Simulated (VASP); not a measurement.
# Zn (Fd-3m) in VASP: further runs

Runs on Zn. Level: LDA. Tasks: single point.

All numbers are computed with VASP 6.6.1; they aren't measurements. Logs are shortened: lines on timing, memory, paths and dates and some standing lists are left out, and cuts for length are marked.

## (1) The cell of the first run

Symmetry: Fd-3m, No. 227, cubic system. The conventional cell has a = 5.552 Å, b = 5.552 Å, c = 5.552 Å, α = 90.00°, β = 90.00°, γ = 90.00°. Within 3.2 Å of Zn (site symmetry -43m) lie 4 Zn at 2.40 Å.

This isn't the form of Zn at room conditions, which is hcp.

## (2) Single point, LDA

File INCAR:

```
ALGO = Normal
EDIFF = 1E-6
ENCUT = 500
GGA_COMPAT = False
ISIF = 2
ISMEAR = -1
LASPH = True
LCHARG = False
LREAL = False
LWAVE = False
NBANDS = 19
NELM = 120
PREC = Accurate
SIGMA = 0.1
```

File KPOINTS:

```
k-points
0
Gamma
  13 13 13
```

File POSCAR:

```
Zn
1.0
    0.0000000000      2.7757537852      2.7757537852
    2.7757537852      0.0000000000      2.7757537852
    2.7757537852      2.7757537852      0.0000000000
Zn
2
Direct
   -0.1250000000     -0.1250000000     -0.1250000000
    0.1250000000      0.1250000000      0.1250000000
```

Potentials or basis: VASP PAW LDA potentials, release 64 (Zn).

Run with:

```bash
$ cat potpaw_LDA.64/Zn/POTCAR > POTCAR
$ mpirun -np 1 vasp_std > vasp.out
```

OUTCAR:

```text
EDIFF = 1E-6
   ENCUT = 500
   ISIF = 2
   ISMEAR = -1
   LASPH = True
   LREAL = False
   NELM = 120
   PREC = Accurate

 ion  position               nearest neighbor table
   1  0.875  0.875  0.875-   2 2.40   2 2.40   2 2.40   2 2.40
   2  0.125  0.125  0.125-   1 2.40   1 2.40   1 2.40   1 2.40

  LATTYP: Found a face centered cubic cell.
 ALAT       =     5.5515075704

  Lattice vectors:

 A1 = (   0.0000000000,   2.7757537852,   2.7757537852)
 A2 = (   2.7757537852,   0.0000000000,   2.7757537852)
 A3 = (   2.7757537852,   2.7757537852,   0.0000000000)

Analysis of symmetry for initial positions (statically):
=====================================================================
 Subroutine PRICEL returns:
 Original cell was already a primitive cell.

 Routine SETGRP: Setting up the symmetry group for a
 face centered cubic supercell.

 Subroutine GETGRP returns: Found 48 space group operations
 (whereof 12 operations were pure point group operations)
 out of a pool of 48 trial point group operations.

The static configuration has the point symmetry D_3d.
 The point group associated with its full space group is O_h .

Analysis of symmetry for dynamics (positions and initial velocities):
=====================================================================
 Subroutine PRICEL returns:
 Original cell was already a primitive cell.

 Routine SETGRP: Setting up the symmetry group for a
 face centered cubic supercell.

 Subroutine GETGRP returns: Found 48 space group operations
 (whereof 12 operations were pure point group operations)
 out of a pool of 48 trial point group operations.

The dynamic configuration has the point symmetry D_3d.
 The point group associated with its full space group is O_h .

 Subroutine INISYM returns: Found 48 space group operations
 (whereof 12 operations are pure point group operations),
 and found     1 'primitive' translations

----------------------------------------------------------------------------------------

                                     Primitive cell

  volume of cell :      42.7733

  direct lattice vectors                    reciprocal lattice vectors
     0.000000000  2.775753785  2.775753785    -0.180131250  0.180131250  0.180131250
     2.775753785  0.000000000  2.775753785     0.180131250 -0.180131250  0.180131250
     2.775753785  2.775753785  0.000000000     0.180131250  0.180131250 -0.180131250

  length of vectors
     3.925508649  3.925508649  3.925508649     0.311996478  0.311996478  0.311996478

  position of ions in fractional coordinates (direct lattice)
     0.875000000  0.875000000  0.875000000
     0.125000000  0.125000000  0.125000000

  ion indices of the primitive-cell ions
   primitive index   ion index
                 1           1
                 2           2

----------------------------------------------------------------------------------------

 KPOINTS: k-points

Automatic generation of k-mesh.
 Grid dimensions read from file:
 generate k-points for:   13   13   13

 Generating k-lattice:

  Cartesian coordinates                     Fractional coordinates (reciprocal lattice)
    -0.013856250  0.013856250  0.013856250     0.076923077  0.000000000  0.000000000
     0.013856250 -0.013856250  0.013856250     0.000000000  0.076923077  0.000000000
     0.013856250  0.013856250 -0.013856250     0.000000000  0.000000000  0.076923077

  Length of vectors
     0.023999729  0.023999729  0.023999729

  Shift w.r.t. Gamma in fractional coordinates (k-lattice)
     0.000000000  0.000000000  0.000000000

 Subroutine IBZKPT returns following result:
 ===========================================

 Found     84 irreducible k-points:

 Following reciprocal coordinates:
            Coordinates               Weight
  0.000000  0.000000  0.000000      1.000000
  0.076923  0.000000  0.000000      8.000000
  0.153846  0.000000  0.000000      8.000000
  0.230769  0.000000  0.000000      8.000000
  0.307692  0.000000  0.000000      8.000000
  0.384615  0.000000  0.000000      8.000000
[... 16 lines left out ...]
  0.384615  0.153846  0.000000     24.000000
  0.461538  0.153846  0.000000     24.000000
 [... further k-points ...]
   k-points           NKPTS =     84   k-points in BZ     NKDIM =     84   number of bands    NBANDS=     19
   number of dos      NEDOS =    301   number of ions     NIONS =      2
   total plane-waves  NPLWV =  27000
   dimension x,y,z NGX =    30 NGY =   30 NGZ =   30
   dimension x,y,z NGXF=    60 NGYF=   60 NGZF=   60
   ions per type =               2
   NGX,Y,Z   is equivalent  to a cutoff of  12.71, 12.71, 12.71 a.u.
   NGXF,Y,Z  is equivalent  to a cutoff of  25.41, 25.41, 25.41 a.u.
 SYSTEM =  unknown system
   PREC   = accura    normal or accurate (medium, high low for compatibility)
   ISTART =      0    job   : 0-new  1-cont  2-samecut
   ICHARG =      2    charge: 1-file 2-atom 10-const
   ISPIN  =      1    spin polarized calculation?
   LNONCOLLINEAR =      F non collinear calculations
   LSORBIT =      F    spin-orbit coupling
   LASPH  =      T    aspherical Exc in radial PAW
   ENCUT  =  500.0 eV  36.75 Ry    6.06 a.u.   7.16  7.16  7.16*2*pi/ulx,y,z
   NELM   =    120;   NELMIN=  2; NELMDL= -5     # of ELM steps
   EDIFF  = 0.1E-05   stopping-criterion for ELM
   LREAL  =      F    real-space projection
   EDIFFG = 0.1E-04   stopping-criterion for IOM
   NSW    =      0    number of steps for IOM
   IBRION =     -1    ionic relax: 0-MD 1-quasi-New 2-CG
   NFREE  =      0    steps in history (QN), initial steepest desc. (CG)
   ISIF   =      2    stress and relaxation
   ISYM   =      2    0-nonsym 1-usesym 2-fastsym
   POTIM  = 0.5000    time-step for ionic-motion
   TEBEG  =    0.0;   TEEND  =   0.0 temperature during run
   PSTRESS=    0.0 pullay stress
   NELECT =      24.0000    total number of electrons
   NUPDOWN=      -1.0000    fix difference up-down
   EMIN   =  10.00;   EMAX   =-10.00  energy-range for DOS
   EFERMI =   0.00;   METHOD = LEGACY
   ISMEAR =    -1;   SIGMA  =   0.10  broadening in eV -4-tet -1-fermi 0-gaus
   EFERMI_NEDOS =   21; number of points for ismear=-14 and -15
   IALGO  =     38    algorithm
   IMIX   =      4    mixing-type and parameters
     AMIX     =   0.40;   BMIX     =  1.00
     AMIX_MAG =   1.60;   BMIX_MAG =  1.00
  volume/ion in A,a.u.               =      21.39       144.32
  Fermi-wavevector in a.u.,A,eV,Ry     =   1.350271  2.551642 24.806578  1.823232
  Thomas-Fermi vector in A             =   2.477789
   LORBIT       =      0    0 simple, 1 ext, 2 COOP (PROOUT), +10 PAW based schemes
   GGA     = CA    functional components
   LHFCALC =     F    Hartree Fock is set to
   AEXX    =    0.0000 exact exchange contribution
   IVDW    =     0    specifies the selected vdW correction
   LEPSILON=     F    determine dielectric tensor
   LRPA    =     F    only Hartree local field effects (RPA)
 non-spin polarized calculation
  energy-cutoff  :      500.00
  volume of cell :       42.77
 maximum number of plane-waves:      1102
 NGX is ok and might be reduce to    30

 number of electron      24.0000022 magnetization

 Free energy of the ion-electron system (eV)
  ---------------------------------------------------
  ext. energy  EPLUGINS =         0.00000000
  ---------------------------------------------------
  free energy    TOTEN  =        -2.52524873 eV

  energy without entropy =       -2.49898744  energy(sigma->0) =       -2.51211809

 E-fermi :   0.5996     XC(G=0):  -9.9322

 val. band max:        0.5062130609   @ k =  -0.3846   0.3077   0.0769
 cond. band min:       0.6015025246   @ k =   0.3077   0.0769   0.0000
 fundamental gap:      0.0952894637
 Fermi energy:         0.5996038256

 k-point     1 :       0.0000    0.0000    0.0000
  band No.  band energies     occupation
      1      -7.6455      2.00000
      2      -7.2716      2.00000
      3      -7.2716      2.00000
      4      -7.2716      2.00000
      5      -7.2206      2.00000
      6      -7.2206      2.00000
[... 11 lines left out ...]
     18       9.1041      0.00000
     19      10.4585      0.00000

 k-point     2 :       0.0769    0.0000    0.0000
  band No.  band energies     occupation
      1      -7.5715      2.00000
      2      -7.2952      2.00000
      3      -7.2952      2.00000
      4      -7.2695      2.00000
      5      -7.1888      2.00000
      6      -7.1888      2.00000
[... 11 lines left out ...]
     18       9.7237      0.00000
     19      11.0504      0.00000

 k-point     3 :       0.1538    0.0000    0.0000
  band No.  band energies     occupation
      1      -7.3787      2.00000
      2      -7.3212      2.00000
      3      -7.3212      2.00000
      4      -7.2534      2.00000
      5      -7.1422      2.00000
      6      -7.1422      2.00000
[... 11 lines left out ...]
     18      10.7460      0.00000
     19      11.8865      0.00000

 k-point     4 :       0.2308    0.0000    0.0000
  band No.  band energies     occupation
      1      -7.3329      2.00000
      2      -7.3329      2.00000
      3      -7.2812      2.00000
      4      -7.1068      2.00000
      5      -7.1068      2.00000
      6      -7.1032      2.00000
[... 11 lines left out ...]
     18      11.1128      0.00000
     19      12.2132      0.00000

 k-point     5 :       0.3077    0.0000    0.0000
  band No.  band energies     occupation
      1      -7.3303      2.00000
      2      -7.3303      2.00000
      3      -7.2651      2.00000
      4      -7.0929      2.00000
      5      -7.0929      2.00000
      6      -6.9892      2.00000
[... 11 lines left out ...]
     18      10.6261      0.00000
     19      13.2485      0.00000

 k-point     6 :       0.3846    0.0000    0.0000
  band No.  band energies     occupation
      1      -7.3181      2.00000
      2      -7.3181      2.00000
      3      -7.2512      2.00000
      4      -7.0982      2.00000
      5      -7.0982      2.00000
      6      -6.9735      2.00000
[... 11 lines left out ...]
     18      10.2009      0.00000
     19      14.4818      0.00000

 k-point     7 :       0.4615    0.0000    0.0000
  band No.  band energies     occupation
      1      -7.3063      2.00000
      2      -7.3063      2.00000
      3      -7.2410      2.00000
      4      -7.1087      2.00000
      5      -7.1087      2.00000
      6      -6.9819      2.00000
[... 11 lines left out ...]
     18       9.9712      0.00000
     19      15.8624      0.00000

 k-point     8 :       0.0769    0.0769    0.0000
  band No.  band energies     occupation
      1      -7.5463      2.00000
      2      -7.3191      2.00000
      3      -7.2727      2.00000
      4      -7.2727      2.00000
      5      -7.2050      2.00000
      6      -7.1617      2.00000
[... 256 lines left out ...]
 k-point    20 :       0.1538    0.1538    0.0000
  band No.  band energies     occupation
      1      -7.3709      2.00000
      2      -7.2761      2.00000
      3      -7.2761      2.00000
      4      -7.2745      2.00000
      5      -7.1594      2.00000
      6      -7.0751      2.00000
[... 11 lines left out ...]
     18      10.3321      0.00000
     19      12.2594      0.00000

 k-point    21 :       0.2308    0.1538    0.0000
  band No.  band energies     occupation
      1      -7.3882      2.00000
      2      -7.2828      2.00000
      3      -7.2804      2.00000
      4      -7.1234      2.00000
      5      -7.0890      2.00000
      6      -7.0300      2.00000
[... 11 lines left out ...]
     18      10.9431      0.00000
     19      13.2933      0.00000

 k-point    22 :       0.3077    0.1538    0.0000
  band No.  band energies     occupation
      1      -7.3950      2.00000
      2      -7.2890      2.00000
      3      -7.2783      2.00000
      4      -7.0907      2.00000
      5      -6.9967      2.00000
      6      -6.9770      2.00000
[... 11 lines left out ...]
     18      11.0100      0.00000
     19      13.3878      0.00000

 k-point    23 :       0.3846    0.1538    0.0000
  band No.  band energies     occupation
      1      -7.3936      2.00000
      2      -7.2942      2.00000
      3      -7.2666      2.00000
      4      -7.0677      2.00000
      5      -6.9911      2.00000
      6      -6.9556      2.00000
[... 11 lines left out ...]
     18      10.6625      0.00000
     19      13.0439      0.00000

 k-point    24 :       0.4615    0.1538    0.0000
  band No.  band energies     occupation
      1      -7.3883      2.00000
      2      -7.3041      2.00000
      3      -7.2436      2.00000
      4      -7.0479      2.00000
      5      -7.0091      2.00000
      6      -6.9632      2.00000
[... 11 lines left out ...]
     18      11.1742      0.00000
     19      12.9467      0.00000

 [... further k-points ...]

------------------------ aborting loop because EDIFF is reached ----------------------------------------

  FORCE on cell =-STRESS in cart. coord.  units (eV):
  Direction    XX          YY          ZZ          XY          YZ          ZX
  --------------------------------------------------------------------------------------
  -------------------------------------------------------------------------------------
  Total        0.1059155      0.1059155      0.1059155     -0.0000000     -0.0000000     -0.0000000
  in kB        3.9673200      3.9673200      3.9673200     -0.0000000     -0.0000000     -0.0000000
  external PRESSURE =       3.9673200 kB  Pullay stress =       0.0000000 kB

 VOLUME and BASIS-vectors are now :
 -----------------------------------------------------------------------------
  energy-cutoff  :      500.00
  volume of cell :       42.77
      direct lattice vectors                 reciprocal lattice vectors
     0.000000000  2.775753785  2.775753785    -0.180131250  0.180131250  0.180131250
     2.775753785  0.000000000  2.775753785     0.180131250 -0.180131250  0.180131250
     2.775753785  2.775753785  0.000000000     0.180131250  0.180131250 -0.180131250

 POSITION                                       TOTAL-FORCE (eV/Angst)
 -----------------------------------------------------------------------------------
      4.85757      4.85757      4.85757         0.000000      0.000000      0.000000
      0.69394      0.69394      0.69394        -0.000000     -0.000000     -0.000000
 -----------------------------------------------------------------------------------
    total drift:                               -0.000000      0.000000      0.000000

  FREE ENERGIE OF THE ION-ELECTRON SYSTEM (eV)
  ---------------------------------------------------
  free  energy   TOTEN  =        -2.5252487347 eV

  energy  without entropy=       -2.4989874389  energy(sigma->0) =       -2.51211809
```

Run time: 65 s. Hardware: 1 thread of Intel Xeon 8481C, shared host; peak memory 0.17 GiB.

What came out:

* Free energy: -2.5252 eV
* Pressure: 0.4 GPa
* Band gap on the k mesh: zero (bands 12 and 13 overlap by 6.69 eV)

Levels at points of the mesh, in eV from the Fermi level:
```
           k point  band 8  band 9  band 10  band 11  band 12  band 13  band 14  band 15  band 16  band 17
(0.00, 0.00, 0.00)   -7.12   -7.12    -6.85    -6.85     5.84     5.84     5.84     7.29     7.29     7.29
```

## (3) Single point, LDA (9.20 Å³/atom)

This run uses another cell than the first one, of 9.20 Å³/atom.

File INCAR:

```
SYSTEM = Zn
  PREC = Accurate
  ENCUT = 500
  EDIFF = 1E-6
  ISMEAR = -1
  SIGMA = 0.1
  LREAL = .FALSE.
  LASPH = .TRUE.
  NELM = 120
  ALGO = Normal
  ISIF = 2
  LWAVE = .FALSE.
  LCHARG = .TRUE.
  GGA = CA
  LELF = .TRUE.
  LVHAR = .TRUE.
  NBANDS = 19
  GGA_COMPAT = .FALSE.
```

File KPOINTS:

```
Automatic mesh
0
G
  13 13 13
  0 0 0
```

File POSCAR:

```
Zn
1.0
    0.0000000000      2.0950951874      2.0950951874
    2.0950951874      0.0000000000      2.0950951874
    2.0950951874      2.0950951874      0.0000000000
Zn
2
Direct
   -0.1250000000     -0.1250000000     -0.1250000000
    0.1250000000      0.1250000000      0.1250000000
```

Potentials or basis: VASP PAW LDA potentials, release 64 (Zn).

Run with:

```bash
$ cat potpaw_LDA.64/Zn/POTCAR > POTCAR
$ mpirun -np 1 vasp_std > vasp.out
```

It took 16 s on 1 thread of Intel Xeon 8481C, shared host; peak memory 0.14 GiB.

The run converged. Its results:

- Free energy: 7.1752 eV
- Pressure: 282.2 GPa
- Band gap on the k mesh: zero (bands 12 and 13 overlap by 15.25 eV)

Levels at points of the mesh, in eV from the Fermi level:
| k point | band 8 | band 9 | band 10 | band 11 | band 12 | band 13 | band 14 | band 15 | band 16 | band 17 |
| --- | --- | --- | --- | --- | --- | --- | --- | --- | --- | --- |
| (0.00, 0.00, 0.00) | -9.80 | -9.80 | -8.26 | -8.26 | 12.14 | 12.14 | 12.14 | 12.37 | 12.37 | 12.37 |

Caveat: the cell stands under pressure.

The gap in the log of VASP goes by the Fermi energy; the results here count the filled bands.